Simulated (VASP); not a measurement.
Set up this calculation in VASP 6.6.1, as the native input.

| Property | Result |
| --- | --- |
| Task | single point |
| Functional | PBEsol |
| Potentials or basis | VASP PAW PBE potentials, release 64 (W_sv) |
| Cutoff | 500 eV |
| k mesh | 4 × 4 × 4 |
| Occupations | gaussian, width 0.1 eV |
| Spin | no spin polarisation |
| Dipole correction | no |
| Further INCAR settings | ALGO = Normal; EDIFF = 1e-06; NBANDS = 66 |

The structure of W lies in POSCAR:

```
W
1.0
    5.0302385203      0.0000000000      0.0000000000
    0.0000000000      5.0302385203      0.0000000000
    0.0000000000      0.0000000000      5.0302385203
W
8
Direct
    0.0000000000      0.0000000000      0.0000000000
    0.5000000000      0.5000000000      0.5000000000
    0.0000000000      0.5000000000      0.2500000000
    0.0000000000      0.5000000000      0.7500000000
    0.2500000000      0.0000000000      0.5000000000
    0.7500000000      0.0000000000      0.5000000000
    0.5000000000      0.7500000000      0.0000000000
    0.5000000000      0.2500000000      0.0000000000
```

One way to write it, as run:

INCAR

```
ALGO = Normal
EDIFF = 1E-6
ENCUT = 500
GGA = PS
GGA_COMPAT = False
ISIF = 2
ISMEAR = 0
LASPH = True
LCHARG = False
LREAL = False
LWAVE = False
NBANDS = 66
NELM = 120
PREC = Accurate
SIGMA = 0.1
```

KPOINTS

```
k-points
0
Gamma
  4 4 4
```

Potentials or basis: VASP PAW PBE potentials, release 64 (W_sv).

Run with:

```console
$ cat potpaw_PBE.64/W_sv/POTCAR > POTCAR
$ mpirun -np 1 vasp_std > vasp.out
```

It gave:

```yaml
Pressure: 0.8 GPa
Band_gap_on_the_k_mesh: zero (bands 56 and 57 overlap by 0.90 eV)
```

Caveat: the PAW data sets were made with another functional, which shifts forces and pressure a little; spin-orbit coupling is left out, which moves the levels of the heavy elements.

It took 97 s on 1 thread of Intel(R) Xeon(R) Processor (Emerald Rapids), with other jobs on the host, peak memory 0.26 GiB.
